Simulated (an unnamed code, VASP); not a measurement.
**CoSi2: VASP beside the unnamed code**

The input INCAR:

```
AGGAC    = 1.0          
AGGAX    = 1.0          
ALDAC    = 0.0          
ALDAX    = 1.0          
ALGO     = Normal         # electronic algorithm
EDIFF    = 1E-6           # SCF threshold, eV
ENCUT    = 690            # plane-wave cutoff, eV
GGA      = B5             # functional
GGA_COMPAT= False        
ISIF     = 2              # what is computed and relaxed
ISMEAR   = -5             # smearing method
ISPIN    = 2              # spin polarisation
IVDW     = 13             # dispersion correction
LASPH    = True           # aspherical terms in the spheres
LCHARG   = True           # write CHGCAR
LELF     = True           # ELF
LMAXMIX  = 4              # l up to which the mixer works
LORBIT   = 11             # projections on sites
LREAL    = False          # projectors in reciprocal space
LVHAR    = True         
LWAVE    = False          # write WAVECAR
MAGMOM   = 4 0 0          # initial moments
NBANDS   = 24             # bands
NELM     = 200            # most SCF steps
NUPDOWN  = 4.0            # fixed moment
PREC     = Accurate       # precision mode
SIGMA    = 0.05           # smearing width, eV
VDW_A1   = 0.44488865   
VDW_A2   = 4.0933009    
VDW_S6   = 1.0          
VDW_S8   = 2.34076671
```

File KPOINTS:

```
k-points
0
Gamma
  9 9 9
```

The input POSCAR:

```
CoSi2
1.0
    0.0000000000      2.7132408834      2.7132408834
    2.7132408834      0.0000000000      2.7132408834
    2.7132408834      2.7132408834      0.0000000000
Co Si
1 2
Direct
    0.0000000000      0.0000000000      0.0000000000
    0.7500000000      0.7500000000      0.7500000000
    0.2500000000      0.2500000000      0.2500000000
```

Contents of input.yaml:

```yaml
crystal:
  lattice:
    - [0.0, 2.7132408834, 2.7132408834]
    - [2.7132408834, 0.0, 2.7132408834]
    - [2.7132408834, 2.7132408834, 0.0]
  atoms:
    - { symbol: Co, position: [0.0, 0.0, 0.0], spin: 4.0 }
    - { symbol: Si, position: [0.75, 0.75, 0.75] }
    - { symbol: Si, position: [0.25, 0.25, 0.25] }
hamiltonian:
  xc: blyp
  pseudopotentials: { kind: paw }
  dispersion: d4
magnetization:
  spin_polarized: true
  initial_magnetization: 4.0
  spin_locking: { lock_magnetization: hard }
kpoints:
  mp_grid: { grid: [9, 9, 9] }
scf:
  occupations: { method: tetrahedron }
output:
  forces: true
  stress: true
  write_density: true
  write_potential: true
  elf: true
  volumetric_format: npy
```

Alike in both runs: task single point; functional BLYP; dispersion D4; k mesh 9 × 9 × 9; occupations tetrahedron; collinear spin; fixed moment 4 μB.

|  | VASP | unnamed code |
| --- | --- | --- |
| version | VASP 6.6.1 | unnamed code |
| potentials or method | VASP PAW PBE potentials, release 64 (Co_sv, Si) | unnamed-code PAW |
| plane-wave cutoff (eV) | 690 | 420 |
| valence electrons in the cell | 25 | 25 |

|  | VASP | unnamed code | unnamed code less VASP |
| --- | --- | --- | --- |
| pressure (GPa) | 24.7 | 24.5 | -0.19 |
| net moment per atom (μB) | 1.33 | 1.33 | 0.000 |
| size of the moment on the site where the two differ most (μB) | 2.10 | 2.16 | +0.066 |

VASP's potentials were made for PBE, not for BLYP. Site moments also hang on the region over which each program counts them.

Time and hardware:

- unnamed code: 3.1 s of wall time on 2 threads of an Arm Neoverse V2, started by `dft run input.yaml --threads 2 --pin off --max-ram 5632MiB --backend cpu --events-out ev --progress --plain --runs-dir out`.

Each time is that of a single run on a host shared with other jobs, which can slow it. A time includes anything else that the run computed. The unnamed code was a development build. These times show the scale of the cost.
